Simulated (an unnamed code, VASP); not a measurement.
## One calculation of P3N, two programs

```
P N
1.0
     5.83633    0.00000    0.00000
    -2.91816    5.05441    0.00000
     0.00000    0.00000    4.89633
P N
3 1
Direct
  0.45314 0.12026 0.82644
  0.87974 0.33287 0.82644
  0.66713 0.54686 0.82644
  0.66667 0.33333 0.10117
```

Alike in both runs: functional PBE; k mesh 6 × 6 × 4; occupations gaussian, width 0.1 eV; no spin polarisation.

The unnamed code relaxed the structure, and its values are those at the end. VASP's run is a single point on that final structure, the one shown.

|  | VASP | unnamed code |
| --- | --- | --- |
| version | VASP 6.6.1 | unnamed code |
| potentials or method | VASP PAW PBE potentials, release 64 (P, N) | scalar-relativistic, plane waves, PAW |
| plane-wave cutoff (eV) | 520 | 420 |
| valence electrons in the cell | 20 | 20 |

VASP gave:

- gap on the k mesh at the Fermi level (eV): 3.18
- least direct gap on the mesh (eV): 3.43
- pressure (GPa): -0.1
- rms of the force components (eV/Å): 0.057

Estimate the unnamed code's values.

gap on the k mesh at the Fermi level (eV): 3.19; least direct gap on the mesh (eV): 3.44; pressure (GPa): 0.2; rms of the force components (eV/Å): 0.019.

Time and hardware:

|  | unnamed code | VASP |
| --- | --- | --- |
| wall time | 49 s | not given |
| run on | 1 thread | 1 core |
| processor | Intel Xeon 6975P-C (Granite Rapids) | Intel Xeon Platinum 8259CL (Skylake/Cascade Lake) |
| launch command | `dft run input.yaml --threads 1 --pin off --max-ram 2560MiB --backend cpu --events-out ev --progress --plain --runs-dir out` | `mpirun -np 1 vasp_std > vasp.out` |

Each time is that of a single run on a shared host, so it is rough. The unnamed code's time covers its whole relaxation, of 23 steps. The unnamed code was a development build. These times show the scale of the cost.
